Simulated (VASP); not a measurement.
# KI (Fm-3m) in VASP: notebook

The runs below take KI through relaxation of cell and atoms, single point, with PBE.

Program: VASP 6.6.1. These are calculated values, not measurements. Logs are shortened: lines on timing, memory, paths and dates and some standing lists are left out, and cuts for length are marked.

**1. The cell of the first run**

It takes space group Fm-3m (No. 225, cubic). Conventional cell: a = 7.176 Å, b = 7.176 Å, c = 7.176 Å, α = 90.00°, β = 90.00°, γ = 90.00°. Within 4.7 Å of K (site symmetry m-3m) lie 6 I at 3.59 Å. Within 4.7 Å of I (site symmetry m-3m) lie 6 K at 3.59 Å.

**2. Relaxation of cell and atoms, PBE**

The input, INCAR:

```
PREC = Accurate
ENCUT = 500
EDIFF = 1E-7
ISMEAR = 0
SIGMA = 0.01
LREAL = False
LASPH = True
NELM = 120
ALGO = Normal
ISIF = 3
LWAVE = False
LCHARG = False
GGA = PE
IBRION = 2
NSW = 80
EDIFFG = -0.001
GGA_COMPAT = False
NELMIN = 4
```

The input, KPOINTS:

```
regular mesh
0
Gamma
  6 6 6
```

The input, POSCAR:

```
KI
1.0
    0.0000000000      3.5881823034      3.5881823034
    3.5881823034      0.0000000000      3.5881823034
    3.5881823034      3.5881823034      0.0000000000
K I
1 1
Direct
    0.0000000000      0.0000000000      0.0000000000
    0.5000000000      0.5000000000      0.5000000000
```

Potentials or basis: VASP PAW PBE potentials, release 64 (K_sv, I).

On the command line:

```console
$ cat potpaw_PBE.64/K_sv/POTCAR potpaw_PBE.64/I/POTCAR > POTCAR
$ mpirun -np 1 vasp_std > vasp.out
```

OUTCAR:

```text
PREC = Accurate
   ENCUT = 500
   EDIFF = 1E-7
   ISMEAR = 0
   LREAL = False
   LASPH = True
   NELM = 120
   ISIF = 3
   GGA = PE
   IBRION = 2
   NSW = 80
   EDIFFG = -0.001
   NELMIN = 4

 ion  position               nearest neighbor table
   1  0.000  0.000  0.000-   2 3.59   2 3.59   2 3.59   2 3.59   2 3.59   2 3.59
   2  0.500  0.500  0.500-   1 3.59   1 3.59   1 3.59   1 3.59   1 3.59   1 3.59

  LATTYP: Found a face centered cubic cell.
 ALAT       =     7.1763646068

  Lattice vectors:

 A1 = (   0.0000000000,   3.5881823034,   3.5881823034)
 A2 = (   3.5881823034,   0.0000000000,   3.5881823034)
 A3 = (   3.5881823034,   3.5881823034,   0.0000000000)

Analysis of symmetry for initial positions (statically):
=====================================================================
 Subroutine PRICEL returns:
 Original cell was already a primitive cell.

 Routine SETGRP: Setting up the symmetry group for a
 face centered cubic supercell.

 Subroutine GETGRP returns: Found 48 space group operations
 (whereof 48 operations were pure point group operations)
 out of a pool of 48 trial point group operations.

The static configuration has the point symmetry O_h .

Analysis of symmetry for dynamics (positions and initial velocities):
=====================================================================
 Subroutine PRICEL returns:
 Original cell was already a primitive cell.

 Routine SETGRP: Setting up the symmetry group for a
 face centered cubic supercell.

 Subroutine GETGRP returns: Found 48 space group operations
 (whereof 48 operations were pure point group operations)
 out of a pool of 48 trial point group operations.

The dynamic configuration has the point symmetry O_h .

 Subroutine INISYM returns: Found 48 space group operations
 (whereof 48 operations are pure point group operations),
 and found     1 'primitive' translations

----------------------------------------------------------------------------------------

                                     Primitive cell

  volume of cell :      92.3961

  direct lattice vectors                    reciprocal lattice vectors
     0.000000000  3.588182303  3.588182303    -0.139346320  0.139346320  0.139346320
     3.588182303  0.000000000  3.588182303     0.139346320 -0.139346320  0.139346320
     3.588182303  3.588182303  0.000000000     0.139346320  0.139346320 -0.139346320

  length of vectors
     5.074456078  5.074456078  5.074456078     0.241354906  0.241354906  0.241354906

  position of ions in fractional coordinates (direct lattice)
     0.000000000  0.000000000  0.000000000
     0.500000000  0.500000000  0.500000000

  ion indices of the primitive-cell ions
   primitive index   ion index
                 1           1
                 2           2

----------------------------------------------------------------------------------------

 KPOINTS: regular mesh

Automatic generation of k-mesh.
 Grid dimensions read from file:
 generate k-points for:    6    6    6

 Generating k-lattice:

  Cartesian coordinates                     Fractional coordinates (reciprocal lattice)
    -0.023224387  0.023224387  0.023224387     0.166666667  0.000000000  0.000000000
     0.023224387 -0.023224387  0.023224387     0.000000000  0.166666667  0.000000000
     0.023224387  0.023224387 -0.023224387     0.000000000  0.000000000  0.166666667

  Length of vectors
     0.040225818  0.040225818  0.040225818

  Shift w.r.t. Gamma in fractional coordinates (k-lattice)
     0.000000000  0.000000000  0.000000000

 Subroutine IBZKPT returns following result:
 ===========================================

 Found     16 irreducible k-points:

 Following reciprocal coordinates:
            Coordinates               Weight
  0.000000  0.000000  0.000000      1.000000
  0.166667  0.000000  0.000000      8.000000
  0.333333  0.000000  0.000000      8.000000
  0.500000  0.000000  0.000000      4.000000
  0.166667  0.166667  0.000000      6.000000
  0.333333  0.166667  0.000000     24.000000
[... 8 lines left out ...]
 -0.333333  0.333333  0.166667     24.000000
 -0.333333  0.500000  0.166667     12.000000
   k-points           NKPTS =     16   k-points in BZ     NKDIM =     16   number of bands    NBANDS=     12
   number of dos      NEDOS =    301   number of ions     NIONS =      2
   total plane-waves  NPLWV =  64000
   dimension x,y,z NGX =    40 NGY =   40 NGZ =   40
   dimension x,y,z NGXF=    80 NGYF=   80 NGZF=   80
   ions per type =               1   1
   NGX,Y,Z   is equivalent  to a cutoff of  13.10, 13.10, 13.10 a.u.
   NGXF,Y,Z  is equivalent  to a cutoff of  26.21, 26.21, 26.21 a.u.
 SYSTEM =  unknown system
   PREC   = accura    normal or accurate (medium, high low for compatibility)
   ISTART =      0    job   : 0-new  1-cont  2-samecut
   ICHARG =      2    charge: 1-file 2-atom 10-const
   ISPIN  =      1    spin polarized calculation?
   LNONCOLLINEAR =      F non collinear calculations
   LSORBIT =      F    spin-orbit coupling
   LASPH  =      T    aspherical Exc in radial PAW
   ENCUT  =  500.0 eV  36.75 Ry    6.06 a.u.   9.25  9.25  9.25*2*pi/ulx,y,z
   NELM   =    120;   NELMIN=  4; NELMDL= -5     # of ELM steps
   EDIFF  = 0.1E-06   stopping-criterion for ELM
   LREAL  =      F    real-space projection
   EDIFFG = -.1E-02   stopping-criterion for IOM
   NSW    =     80    number of steps for IOM
   IBRION =      2    ionic relax: 0-MD 1-quasi-New 2-CG
   NFREE  =      1    steps in history (QN), initial steepest desc. (CG)
   ISIF   =      3    stress and relaxation
   ISYM   =      2    0-nonsym 1-usesym 2-fastsym
   POTIM  = 0.5000    time-step for ionic-motion
   TEBEG  =    0.0;   TEEND  =   0.0 temperature during run
   PSTRESS=    0.0 pullay stress
   NELECT =      16.0000    total number of electrons
   NUPDOWN=      -1.0000    fix difference up-down
   EMIN   =  10.00;   EMAX   =-10.00  energy-range for DOS
   EFERMI =   0.00;   METHOD = LEGACY
   ISMEAR =     0;   SIGMA  =   0.01  broadening in eV -4-tet -1-fermi 0-gaus
   EFERMI_NEDOS =   21; number of points for ismear=-14 and -15
   IALGO  =     38    algorithm
   IMIX   =      4    mixing-type and parameters
     AMIX     =   0.40;   BMIX     =  1.00
     AMIX_MAG =   1.60;   BMIX_MAG =  1.00
  volume/ion in A,a.u.               =      46.20       311.76
  Fermi-wavevector in a.u.,A,eV,Ry     =   0.912495  1.724365 11.328843  0.832646
  Thomas-Fermi vector in A             =   2.036897
   LORBIT       =      0    0 simple, 1 ext, 2 COOP (PROOUT), +10 PAW based schemes
   GGA     = PE    functional components
   LHFCALC =     F    Hartree Fock is set to
   AEXX    =    0.0000 exact exchange contribution
   IVDW    =     0    specifies the selected vdW correction
   LEPSILON=     F    determine dielectric tensor
   LRPA    =     F    only Hartree local field effects (RPA)
 conjugate gradient relaxation of ions
 non-spin polarized calculation
 Gauss-broadening in eV      SIGMA  =   0.01
  energy-cutoff  :      500.00
  volume of cell :       92.40
 maximum number of plane-waves:      2397
 NGX is ok and might be reduce to    40

--------------------------------------- Ionic step        1  -------------------------------------------

 number of electron      16.0000001 magnetization

 Free energy of the ion-electron system (eV)
  ---------------------------------------------------
  ext. energy  EPLUGINS =         0.00000000
  ---------------------------------------------------
  free energy    TOTEN  =        -5.56499244 eV

  energy without entropy =       -5.56499244  energy(sigma->0) =       -5.56499244

------------------------ aborting loop because EDIFF is reached ----------------------------------------

  FORCE on cell =-STRESS in cart. coord.  units (eV):
  Direction    XX          YY          ZZ          XY          YZ          ZX
  --------------------------------------------------------------------------------------
  -------------------------------------------------------------------------------------
  Total        0.0264295      0.0264295      0.0264295     -0.0000000      0.0000000      0.0000000
  in kB        0.4582959      0.4582959      0.4582959     -0.0000000      0.0000000      0.0000000
  external PRESSURE =       0.4582959 kB  Pullay stress =       0.0000000 kB

 VOLUME and BASIS-vectors are now :
 -----------------------------------------------------------------------------
  energy-cutoff  :      500.00
  volume of cell :       92.40
      direct lattice vectors                 reciprocal lattice vectors
     0.000000000  3.588182303  3.588182303    -0.139346320  0.139346320  0.139346320
     3.588182303  0.000000000  3.588182303     0.139346320 -0.139346320  0.139346320
     3.588182303  3.588182303  0.000000000     0.139346320  0.139346320 -0.139346320
[... 37 lines left out ...]
 POSITION                                       TOTAL-FORCE (eV/Angst)
 -----------------------------------------------------------------------------------
      3.59047      7.18094      3.59047         0.000000     -0.000000      0.000000
      3.59047      3.59047      3.59047        -0.000000      0.000000     -0.000000
 -----------------------------------------------------------------------------------
    total drift:                               -0.000000     -0.000000     -0.000000

  FREE ENERGIE OF THE ION-ELECTRON SYSTEM (eV)
  ---------------------------------------------------
  free  energy   TOTEN  =        -5.5650315494 eV

  energy  without entropy=       -5.5650315494  energy(sigma->0) =       -5.56503155

--------------------------------------- Ionic step        3  -------------------------------------------

 number of electron      16.0000001 magnetization

 Free energy of the ion-electron system (eV)
  ---------------------------------------------------
  ext. energy  EPLUGINS =         0.00000000
  ---------------------------------------------------
  free energy    TOTEN  =        -5.56504866 eV

  energy without entropy =       -5.56504866  energy(sigma->0) =       -5.56504866

 E-fermi :  -0.5759     XC(G=0):  -6.9802

 val. band max:       -0.6701444397   @ k =   0.0000   0.0000   0.0000
 cond. band min:       3.1779485850   @ k =   0.0000   0.0000   0.0000
 fundamental gap:      3.8480930247
 Fermi energy:        -0.5758950408

 k-point     1 :       0.0000    0.0000    0.0000
  band No.  band energies     occupation
      1     -29.2659      2.00000
      2     -12.7471      2.00000
      3     -12.7471      2.00000
      4     -12.7471      2.00000
      5     -11.0996      2.00000
      6      -0.6701      2.00000
      7      -0.6701      2.00000
      8      -0.6701      2.00000
      9       3.1779      0.00000
     10       5.8420      0.00000
     11       5.8420      0.00000
     12       5.8420      0.00000

 k-point     2 :       0.1667    0.0000    0.0000
  band No.  band energies     occupation
      1     -29.2655      2.00000
      2     -12.7762      2.00000
      3     -12.7476      2.00000
      4     -12.7476      2.00000
      5     -11.0437      2.00000
      6      -1.0508      2.00000
      7      -0.7492      2.00000
      8      -0.7492      2.00000
      9       3.7739      0.00000
     10       5.7480      0.00000
     11       6.1186      0.00000
     12       6.1186      0.00000
[... 230 lines left out ...]
 POSITION                                       TOTAL-FORCE (eV/Angst)
 -----------------------------------------------------------------------------------
      0.00000      0.00000      0.00000         0.000000      0.000000      0.000000
      3.59329      3.59329      3.59329         0.000000     -0.000000     -0.000000
 -----------------------------------------------------------------------------------
    total drift:                                0.000000     -0.000000     -0.000000

  FREE ENERGIE OF THE ION-ELECTRON SYSTEM (eV)
  ---------------------------------------------------
  free  energy   TOTEN  =        -5.5650486591 eV

  energy  without entropy=       -5.5650486591  energy(sigma->0) =       -5.56504866

 reached required accuracy - stopping structural energy minimisation
```

Run time: 40 s. Hardware: 1 thread of Intel Xeon 8481C, shared host; peak memory 0.25 GiB.

Results:

| Property | Result |
| --- | --- |
| Free energy | -5.5650 eV |
| Relaxed volume | 46.40 Å³/atom |
| Relaxed cell | a = 5.082 Å, b = 5.082 Å, c = 5.082 Å, α = 60.00°, β = 60.00°, γ = 60.00° |
| Space group after relaxing (to 0.1 Å) | Fm-3m (No. 225) |
| Energy gained by relaxing | 0.0 meV/atom |
| Ionic steps | 3 |
| Pressure after relaxing | 0.0 GPa |
| Band gap on the k mesh | 3.85 eV |

Final structure:
```xyz
2
Lattice="0.0000 3.5933 3.5933 3.5933 0.0000 3.5933 3.5933 3.5933 0.0000" Properties=species:S:1:pos:R:3 pbc="T T T"
K     0.0000    0.0000    0.0000
I     3.5933    3.5933    3.5933
```

Levels at points of the mesh, in eV from the valence-band top:
```
           k point  band 5  band 6  band 7  band 8  band 9  band 10  band 11  band 12
(0.00, 0.00, 0.00)  -10.43    0.00    0.00    0.00    3.85     6.51     6.51     6.51
(0.50, 0.00, 0.00)  -10.21   -1.21   -0.30   -0.30    5.47     7.55     8.04     8.04
(0.50, 0.50, 0.00)  -10.31   -0.92   -0.34   -0.34    5.01     5.65     8.04     8.56
```

Caveat: spin-orbit coupling is left out, which moves the levels of the heavy elements. PBE usually gives volumes a little too large and moduli too small.

**3. Single point, PBE**

This run uses another cell than the first one, of 46.31 Å³/atom.

The input, INCAR:

```
PREC     = Accurate       # precision mode
ENCUT    = 500            # plane-wave cutoff, eV
EDIFF    = 1E-6           # SCF threshold, eV
ISMEAR   = 0              # smearing method
SIGMA    = 0.01           # smearing width, eV
LREAL    = False          # projectors in reciprocal space
LASPH    = True           # aspherical terms in the spheres
NELM     = 120            # most SCF steps
ALGO     = Normal         # electronic algorithm
ISIF     = 2              # what is computed and relaxed
LWAVE    = False          # write WAVECAR
LCHARG   = True           # write CHGCAR
GGA      = PE             # functional
LELF     = True           # ELF
LVHAR    = True         
NBANDS   = 15             # bands
GGA_COMPAT= False
```

The input, KPOINTS:

```
Automatic mesh
0
Gamma
  6 6 6
```

The input, POSCAR:

```
KI
1.0
    0.0000000000      3.5911651780      3.5911651780
    3.5911651780      0.0000000000      3.5911651780
    3.5911651780      3.5911651780      0.0000000000
K I
1 1
Direct
    0.0000000000      0.0000000000      0.0000000000
    0.5000000000      0.5000000000      0.5000000000
```

Potentials or basis: VASP PAW PBE potentials, release 64 (K_sv, I).

On the command line:

```console
$ cat potpaw_PBE.64/K_sv/POTCAR potpaw_PBE.64/I/POTCAR > POTCAR
$ mpirun -np 1 vasp_std > vasp.out
```

Wall time 23 s (1 thread of Intel Xeon 8481C, shared host); peak memory 0.24 GiB.

Results (log left out):

| Property | Result |
| --- | --- |
| Free energy | -5.5651 eV |
| Pressure | 0.0 GPa |
| Band gap on the k mesh | 3.85 eV |

Levels at points of the mesh, in eV from the valence-band top:
```
           k point  band 4  band 5  band 6  band 7  band 8  band 9  band 10  band 11  band 12  band 13
(0.00, 0.00, 0.00)  -12.07  -10.43    0.00    0.00    0.00    3.85     6.51     6.51     6.51     7.20
(0.50, 0.00, 0.00)  -12.08  -10.21   -1.21   -0.30   -0.30    5.47     7.56     8.04     8.04     8.61
(0.50, 0.50, 0.00)  -12.09  -10.31   -0.92   -0.34   -0.34    5.01     5.65     8.04     8.55     8.56
```

Caveat: spin-orbit coupling is left out, which moves the levels of the heavy elements.
